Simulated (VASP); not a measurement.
Input of a VASP 6.6.1 run:

INCAR

```
PREC = Accurate ; ENCUT = 520
EDIFF = 1E-6 ; ISMEAR = -1
SIGMA = 0.062 ; LREAL = Auto
LASPH = T ; NELM = 80
ALGO = Normal ; ISIF = 2
LWAVE = F ; LCHARG = F
GGA = PE ; IVDW = 12
ISYM = 0 ; NBANDS = 74
```

File KPOINTS:

```
Automatic mesh
0
Gamma
  1 1 1
  0.25 0.25 0.25
```

The input POSCAR:

```
NaLi3S2
1.0
    7.4298500000      0.0771240000      0.0832730000
    0.0771240000      7.6507920000      0.0452550000
    0.0832730000      0.0452550000      7.3555290000
Li S Na
12 8 4
Direct
    1.0614321002      0.6893841473      0.3598362926
    0.2254848212      0.9175219781      0.5744315256
    0.3401370443      0.0588196911     -0.1256425088
    0.5290212405      0.7106151887      0.4216498805
    1.0805574107      0.3558997125      0.8276525728
    0.3018916888      0.2999865385      0.5919190425
    0.4073572204      0.6073795910      0.6763466202
    0.3037549439      0.4717208975      0.1619651945
    0.5057782318      0.0601624803      0.3571701881
    0.8874247742      0.3976176932      0.4845649155
    0.6618809677      0.1996282807      0.6695755001
    0.0751952364      1.0559102383      0.2473989361
    0.0920010728      0.6013701803      0.6316063450
    0.3361067972      0.8208810792      0.1849012363
    0.5254785280      0.9441152470      0.6637855538
    1.0137340074      0.1498242333      0.6295598906
    0.0184578360      0.3827782547      0.1531907944
    0.4827205175      0.3591108984      0.8858440842
    0.8137934974      0.8560193769      0.1608173684
    0.5650436495      0.4004044470      0.4026833171
    0.8634826330      0.8849230233      0.7801298886
    0.0789341275      0.6983499381      0.9970426453
    0.7024278098      0.5651787036      0.1127003329
    0.7143511288      0.1525960423      0.0970236273
```

Potentials or basis: VASP PAW PBE potentials, release 64 (Li_sv, S, Na_pv).

The run is started by

```sh
$ cat potpaw_PBE.64/Li_sv/POTCAR potpaw_PBE.64/S/POTCAR potpaw_PBE.64/Na_pv/POTCAR > POTCAR
$ mpirun -np 1 vasp_std > vasp.out
```

What does it give for the dispersion energy per atom?

-0.253 eV.

Estimate the largest force.

1.769 eV/Å.

Forces on the atoms (eV/Å):
```
Li  -0.299  0.288 -1.283
Li  -0.171 -0.328 -0.198
Li   0.072  0.322  0.856
Li   0.496  0.523 -0.860
Li  -0.066  0.325  0.863
Li   0.230  0.299 -0.247
Li   0.142 -0.437  0.942
Li   0.994 -0.281  0.055
Li   0.011 -0.275  0.066
Li   0.169  0.103 -0.500
Li   0.096  0.714 -0.110
Li  -0.268  0.086 -0.082
S    0.204  0.467  1.018
S   -0.376  0.817  0.754
S   -0.601 -1.393 -0.910
S    0.570 -0.565 -0.335
S   -0.068 -0.531  0.179
S   -0.608 -0.065  0.101
S    0.823  0.553  1.003
S   -0.525 -0.531  0.405
Na  -0.508 -0.456 -0.150
Na   0.319 -0.220 -0.473
Na  -0.581 -0.810 -0.623
Na  -0.056  1.395 -0.470
```

Caveat: the k points lie up to 0.85 Å⁻¹ apart, too coarse for converged energies, forces and pressures; the atoms stand as in a frame of molecular dynamics.

The PBE+D3(BJ) single point behind this (24 atoms in its input) took 60 s of wall time on one MPI rank of Intel Xeon 6975P-C (Granite Rapids). The host was shared, so the time is rough.
